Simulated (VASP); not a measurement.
# Lu3AlN4 (Pm-3m) in VASP: further runs, part 2 of 2

VASP 6.6.1.

### Step 3. Single point, PBE

Input file INCAR:

```
PREC     = Accurate       # precision mode
ENCUT    = 600            # plane-wave cutoff, eV
EDIFF    = 1E-6           # SCF threshold, eV
ISMEAR   = 0              # smearing method
SIGMA    = 0.15           # smearing width, eV
LREAL    = False          # projectors in reciprocal space
LASPH    = True           # aspherical terms in the spheres
NELM     = 120            # most SCF steps
ALGO     = Normal         # electronic algorithm
ISIF     = 2              # what is computed and relaxed
LWAVE    = False          # write WAVECAR
LCHARG   = False          # write CHGCAR
GGA      = PE             # functional
NBANDS   = 59             # bands
GGA_COMPAT= False
```

Input file KPOINTS:

```
Automatic mesh
0
Gamma
  3 3 3
```

Input file POSCAR:

```
Lu3AlN4
1.0
    4.6664743173      0.0000000000      0.0000000000
    0.0000000000      4.6664743173      0.0000000000
    0.0000000000      0.0000000000      4.6664743173
Lu Al N
3 1 4
Direct
    0.5000000000      0.0000000000      0.5000000000
    0.5000000000      0.5000000000      0.0000000000
    0.0000000000      0.5000000000      0.5000000000
    0.0000000000      0.0000000000      0.0000000000
    0.5000000000      0.0000000000      0.0000000000
    0.5000000000      0.5000000000      0.5000000000
    0.0000000000      0.5000000000      0.0000000000
    0.0000000000      0.0000000000      0.5000000000
```

Potentials or basis: VASP PAW PBE potentials, release 64 (Lu, Al, N).

Started as:

```bash
cat potpaw_PBE.64/Lu/POTCAR potpaw_PBE.64/Al/POTCAR potpaw_PBE.64/N/POTCAR > POTCAR
mpirun -np 1 vasp_std > vasp.out
```

OUTCAR:

```text
PREC = Accurate
   ENCUT = 600
   EDIFF = 1E-6
   ISMEAR = 0
   LREAL = False
   LASPH = True
   NELM = 120
   ISIF = 2
   GGA = PE

 ion  position               nearest neighbor table
   1  0.500  0.000  0.500-   5 2.33   6 2.33   8 2.33   5 2.33   6 2.33   8 2.33   2 3.30   4 3.30
                             2 3.30   2 3.30   3 3.30   3 3.30   2 3.30   3 3.30   4 3.30   4 3.30
   2  0.500  0.500  0.000-   5 2.33   6 2.33   7 2.33   6 2.33   5 2.33   7 2.33   1 3.30   3 3.30
                             1 3.30   1 3.30   4 3.30   3 3.30   1 3.30   3 3.30   4 3.30   4 3.30
   3  0.000  0.500  0.500-   6 2.33   7 2.33   8 2.33   7 2.33   8 2.33   6 2.33   2 3.30   4 3.30
                             1 3.30   1 3.30   4 3.30   2 3.30   4 3.30   1 3.30   2 3.30   4 3.30
   4  0.000  0.000  0.000-   5 2.33   7 2.33   8 2.33   8 2.33   7 2.33   5 2.33   1 3.30   3 3.30
                             1 3.30   2 3.30   3 3.30   2 3.30   3 3.30   1 3.30   2 3.30   3 3.30
   5  0.500  0.000  0.000-   1 2.33   2 2.33   4 2.33   1 2.33   2 2.33   4 2.33
   6  0.500  0.500  0.500-   1 2.33   2 2.33   3 2.33   2 2.33   1 2.33   3 2.33
   7  0.000  0.500  0.000-   2 2.33   3 2.33   4 2.33   3 2.33   4 2.33   2 2.33
   8  0.000  0.000  0.500-   1 2.33   3 2.33   4 2.33   4 2.33   3 2.33   1 2.33

  LATTYP: Found a simple cubic cell.
 ALAT       =     4.6664743173

  Lattice vectors:

 A1 = (   4.6664743173,   0.0000000000,   0.0000000000)
 A2 = (   0.0000000000,   4.6664743173,   0.0000000000)
 A3 = (   0.0000000000,   0.0000000000,   4.6664743173)

Analysis of symmetry for initial positions (statically):
=====================================================================
 Subroutine PRICEL returns:
 Original cell was already a primitive cell.

 Routine SETGRP: Setting up the symmetry group for a
 simple cubic supercell.

 Subroutine GETGRP returns: Found 48 space group operations
 (whereof 48 operations were pure point group operations)
 out of a pool of 48 trial point group operations.

The static configuration has the point symmetry O_h .

Analysis of symmetry for dynamics (positions and initial velocities):
=====================================================================
[... 130 lines left out ...]
   LEPSILON=     F    determine dielectric tensor
   LRPA    =     F    only Hartree local field effects (RPA)
 non-spin polarized calculation
 Gauss-broadening in eV      SIGMA  =   0.15
  energy-cutoff  :      600.00
  volume of cell :      101.62
 maximum number of plane-waves:      3422
 NGX is ok and might be reduce to    40

 number of electron      98.0000005 magnetization

 Free energy of the ion-electron system (eV)
  ---------------------------------------------------
  ext. energy  EPLUGINS =         0.00000000
  ---------------------------------------------------
  free energy    TOTEN  =       -61.74146363 eV

  energy without entropy =      -61.73215268  energy(sigma->0) =      -61.73680816

 E-fermi :   4.5604     XC(G=0): -12.2259

 val. band max:        4.5092010174   @ k =   0.0000   0.0000   0.0000
 cond. band min:       4.9156898459   @ k =   0.0000   0.0000   0.0000
 fundamental gap:      0.4064888286
 Fermi energy:         4.5604362982

 k-point     1 :       0.0000    0.0000    0.0000
  band No.  band energies     occupation
      1     -49.9860      2.00000
      2     -49.9244      2.00000
      3     -49.9244      2.00000
      4     -21.0968      2.00000
      5     -21.0968      2.00000
      6     -21.0968      2.00000
[... 237 lines left out ...]
     58      11.2181      0.00000
     59      11.7932      0.00000

------------------------ aborting loop because EDIFF is reached ----------------------------------------

  FORCE on cell =-STRESS in cart. coord.  units (eV):
  Direction    XX          YY          ZZ          XY          YZ          ZX
  --------------------------------------------------------------------------------------
  -------------------------------------------------------------------------------------
  Total        0.3190147      0.3190147      0.3190147     -0.0000000     -0.0000000     -0.0000000
  in kB        5.0298456      5.0298456      5.0298456     -0.0000000     -0.0000000     -0.0000000
  external PRESSURE =       5.0298456 kB  Pullay stress =       0.0000000 kB

 VOLUME and BASIS-vectors are now :
 -----------------------------------------------------------------------------
  energy-cutoff  :      600.00
  volume of cell :      101.62
      direct lattice vectors                 reciprocal lattice vectors
     4.666474317  0.000000000  0.000000000     0.214294547  0.000000000  0.000000000
     0.000000000  4.666474317  0.000000000     0.000000000  0.214294547  0.000000000
     0.000000000  0.000000000  4.666474317     0.000000000  0.000000000  0.214294547

 POSITION                                       TOTAL-FORCE (eV/Angst)
 -----------------------------------------------------------------------------------
      2.33324      0.00000      2.33324         0.000000      0.000000      0.000000
      2.33324      2.33324      0.00000         0.000000      0.000000      0.000000
      0.00000      2.33324      2.33324         0.000000      0.000000      0.000000
      0.00000      0.00000      0.00000         0.000000      0.000000      0.000000
      2.33324      0.00000      0.00000         0.000000      0.000000      0.000000
      2.33324      2.33324      2.33324         0.000000      0.000000      0.000000
      0.00000      2.33324      0.00000         0.000000      0.000000      0.000000
      0.00000      0.00000      2.33324         0.000000      0.000000      0.000000
 -----------------------------------------------------------------------------------
    total drift:                               -0.000000      0.000000     -0.000000

  FREE ENERGIE OF THE ION-ELECTRON SYSTEM (eV)
  ---------------------------------------------------
  free  energy   TOTEN  =       -61.7414636331 eV

  energy  without entropy=      -61.7321526821  energy(sigma->0) =      -61.73680816
```

OSZICAR:

```text
N       E                     dE             d eps       ncg     rms          rms(c)
DAV:   1     0.114604715997E+04    0.11460E+04   -0.35882E+04   715   0.574E+03
DAV:   2     0.158390228124E+03   -0.98766E+03   -0.93699E+03   640   0.109E+03
DAV:   3    -0.415098561454E+02   -0.19990E+03   -0.19084E+03   520   0.266E+02
DAV:   4    -0.689432614036E+02   -0.27433E+02   -0.27000E+02   653   0.887E+01
DAV:   5    -0.711642393772E+02   -0.22210E+01   -0.22141E+01   736   0.217E+01    0.208E+01
DAV:   6    -0.611260605476E+02    0.10038E+02   -0.40539E+01   784   0.744E+01    0.919E+00
DAV:   7    -0.617819422404E+02   -0.65588E+00   -0.10041E+01   768   0.255E+01    0.597E+00
DAV:   8    -0.618391887539E+02   -0.57247E-01   -0.30027E+00   797   0.135E+01    0.232E+00
DAV:   9    -0.617283576927E+02    0.11083E+00   -0.90727E-01   784   0.113E+01    0.659E-01
DAV:  10    -0.617434132293E+02   -0.15056E-01   -0.15571E-01   632   0.229E+00    0.500E-01
DAV:  11    -0.617421811020E+02    0.12321E-02   -0.11783E-02   664   0.677E-01    0.288E-01
DAV:  12    -0.617413950317E+02    0.78607E-03   -0.65402E-03   784   0.954E-01    0.473E-02
DAV:  13    -0.617414501493E+02   -0.55118E-04   -0.10247E-03   688   0.356E-01    0.179E-02
DAV:  14    -0.617414671919E+02   -0.17043E-04   -0.11646E-04   704   0.103E-01    0.192E-02
DAV:  15    -0.617414629532E+02    0.42387E-05   -0.36069E-05   656   0.110E-01    0.192E-03
DAV:  16    -0.617414636331E+02   -0.67990E-06   -0.85211E-06   552   0.170E-02
   1 F= -.61741464E+02 E0= -.61736808E+02  d E =-.931095E-02
```

stdout:

```text
POSCAR found type information on POSCAR LuAlN
 POSCAR found :  3 types and       8 ions
 scaLAPACK will be used
 LDA part: xc-table for (Slater+PW92), standard interpolation
 POSCAR, INCAR and KPOINTS ok, starting setup
 FFT: planning ... GRIDC
 FFT: planning ... GRID_SOFT
 FFT: planning ... GRID
 WAVECAR not read
 entering main loop
```

It took 60 s on 1 thread of Intel Xeon 8481C, shared host; peak memory 0.26 GiB.

Results:

```yaml
Free_energy: -61.7415 eV
Pressure: 0.5 GPa
Band_gap_on_the_k_mesh: zero (filled and empty bands touch)
```

Caveat: the k points lie up to 0.45 Å⁻¹ apart; semilocal functionals underestimate gaps, and a narrow one can read as zero; spin-orbit coupling is left out, which moves the levels of the heavy elements.

The gap in the log of VASP goes by the Fermi energy; the results here count the filled bands.